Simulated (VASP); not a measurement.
Runs of VASP 6.6.1 on TiC. The structure is that of space group Fm-3m (No. 225), or close to it. The cells are those of the table. 

| task | level | cell | cutoff (eV) | gap on the mesh (eV) | pressure (GPa) | relaxed volume (Å³/atom) |
| --- | --- | --- | --- | --- | --- | --- |
| relaxation of cell and atoms | PBE+D3(BJ) | relaxed from a = 3.054 Å, angles 60.0°, 2 atoms | 600 | none | 0.0 | (a) |
| relaxation of cell and atoms | PBEsol | relaxed from a = 3.054 Å, angles 60.0°, 2 atoms | 600 | none | 0.0 | 9.90 |
| relaxation of cell and atoms | PBE+D4 | relaxed from a = 3.054 Å, angles 60.0°, 2 atoms | 600 | none | 0.0 | 9.98 |
| single point | PBEsol | a = 3.036 Å, angles 60.0°, 2 atoms | 600 | none | 0.2 | - |
| single point | r2SCAN+D4 | a = 3.054 Å, angles 60.0°, 2 atoms | 660 | none | (b) | - |
| single point | PBE+D4 | a = 3.045 Å, angles 60.0°, 2 atoms | 600 | none | 0.1 | - |
| single point | PBE+D3(BJ) | a = 3.035 Å, angles 60.0°, 2 atoms | 600 | none | 0.1 | - |

Alike in all rows: potentials or basis VASP PAW PBE potentials, release 64 (Ti_sv, C); no spin polarisation; k mesh 12 × 12 × 12; smearing fermi-dirac 0.15 eV.

Question: Estimate the missing entries.

Answer: (a) 9.88; (b) 0.7.

Caveats: the PAW data sets were made with another functional, which shifts forces and pressure a little (at least some runs).

A gap of «none» marks levels without a gap at the run's occupations.

Wall-clock times with 2 atoms in the input: PBEsol single point, 12 s; PBE+D3(BJ) single point, 13 s; PBE+D4 single point, 24 s; PBE+D4 cell relaxation, 35 s; PBEsol cell relaxation, 40 s; PBE+D3(BJ) cell relaxation, 58 s; r2SCAN+D4 single point, 3.5 min. They ran on one MPI rank of Intel Xeon 8481C. Launch command: `mpirun -np 1 vasp_std > vasp.out`. This isn't a like-for-like benchmark. The hosts were shared with other jobs, which can slow a run.
